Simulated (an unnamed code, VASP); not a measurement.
GaAs: VASP beside the unnamed code

The input POSCAR:

```
GaAs
1.0
    0.0273834546      2.8321376990      2.8321376990
    2.8321376990      0.0273834546      2.8321376990
    2.8321376990      2.8321376990      0.0273834546
Ga As
1 1
Direct
    0.0006454996      0.0006454996      0.0006454996
    0.2493545004      0.2493545004      0.2493545004
```

INCAR.step1

```
PREC = Accurate
ENCUT = 520
ISMEAR = 0
SIGMA = 0.01
LREAL = F
LASPH = T
NELM = 80
NBANDS = 16
GGA = PE
ALGO = Normal
EDIFF = 1E-4
LWAVE = T
LCHARG = F
```

File INCAR.step2:

```
PREC = Accurate
ENCUT = 520
EDIFF = 1E-7
ISMEAR = 0
SIGMA = 0.01
LREAL = F
LASPH = T
NELM = 80
ALGO = Normal
ISIF = 2
LWAVE = F
LCHARG = F
METAGGA = R2SCAN
LMIXTAU = T
NBANDS = 16
ISTART = 1
```

Contents of KPOINTS:

```
regular mesh
0
Gamma
  8 8 8
```

Input for the unnamed code:

```yaml
crystal:
  lattice:
    - [0.0273834546, 2.832137699, 2.832137699]
    - [2.832137699, 0.0273834546, 2.832137699]
    - [2.832137699, 2.832137699, 0.0273834546]
  atoms:
    - { symbol: Ga, position: [0.0006454996, 0.0006454996, 0.0006454996] }
    - { symbol: As, position: [0.2493545004, 0.2493545004, 0.2493545004] }
kpoints:
  mp_grid: { grid: [8, 8, 8] }
  band_path:
    path:
      - [0.0, 0.0, 0.0]
      - [-0.5, -0.5, 0.0]
      - [-0.375, -0.375, 0.25]
      - [-0.375, 0.0, 0.375]
      - [0.0, 0.0, 0.5]
      - [-0.5, -0.25, 0.25]
    npoints: 1
hamiltonian:
  xc: r2scan
scf:
  occupations: { method: fixed }
  n_extra_bands: 4
output:
  forces: true
  stress: true
  eigenvalues: true
```

Change from the starting cell: epitaxial_111 strain -1.0%.

Alike in both runs: task single point; functional r2SCAN; k mesh 8 × 8 × 8; no spin polarisation.

|  | VASP | unnamed code |
| --- | --- | --- |
| version | VASP 6.6.1 | unnamed code |
| potentials or method | VASP PAW PBE potentials, release 64 (Ga_d, As) | plane waves, PAW |
| plane-wave cutoff (eV) | 520 | 500 |
| occupations | gaussian, width 0.01 eV | fixed |
| valence electrons in the cell | 18 | 28 |

```csv
,VASP,unnamed code,unnamed code less VASP
gap on the k mesh at the Fermi level (eV),1.02,1.04,+0.020
pressure (GPa),1.3,1.2,-0.11
"traceless stress, the component that is largest in VASP (GPa)",-0.61,-0.61,+0.009
```

VASP's potentials were made for PBE, not for r2SCAN. VASP's potentials hold 18 valence electrons a cell and the unnamed code's 28, so a difference there can come from the potentials and not from the codes.

Run times:

|  | VASP | unnamed code |
| --- | --- | --- |
| wall time | not given | 4.6 s |
| run on | 1 core | 2 threads |
| processor | Intel Xeon Platinum 8375C (Ice Lake) | AMD EPYC 7R13 (Zen 3) |
| launch command | `mpirun -np 1 vasp_std > vasp.out` | `dft run input.yaml --threads 2 --pin off --max-ram 29491MiB --backend cpu --events-out ev --progress --plain --runs-dir out` |

Each time is that of a single run on a host shared with other jobs, which can slow it. A time includes anything else that the run computed. The unnamed code was a development build. These times show the scale of the cost.
